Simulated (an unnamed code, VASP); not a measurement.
Bi in VASP and in the unnamed code

```xyz
4
Lattice="2.2581 -6.4269 0.0000 2.2581 6.4269 0.0000 0.0000 0.0000 5.0829" Properties=species:S:1:pos:R:3 pbc="T T T"
Bi    2.2581    4.9293    4.8468
Bi    2.2581   -1.4976    2.7776
Bi    2.2581   -4.9293    0.2361
Bi    2.2581    1.4976    2.3053
```

Alike in both runs: functional r2SCAN; k mesh 8 × 8 × 8; occupations gaussian, width 0.01 eV; no spin polarisation.

The unnamed code relaxed the structure, and its values are those at the end. VASP's run is a single point on that final structure, the one shown.

```csv
,VASP,unnamed code
version,VASP 6.6.1,unnamed code
potentials or method,"VASP PAW PBE potentials, release 64 (Bi_d)","scalar-relativistic, plane waves, PAW"
plane-wave cutoff (eV),520,500
valence electrons in the cell,60,60
```

The unnamed code gave:

* gap on the k mesh at the Fermi level (eV): none
* pressure (GPa): 0.0
* rms of the force components (eV/Å): 0.002

**Question.** What did VASP give for the same quantities?

**Answer.** gap on the k mesh at the Fermi level (eV): none; pressure (GPa): 0.0; rms of the force components (eV/Å): 0.007.

VASP's potentials were made for PBE, not for r2SCAN. A gap of «none» marks a metal or a gap that the smearing closes.

Spin-orbit coupling is off throughout.
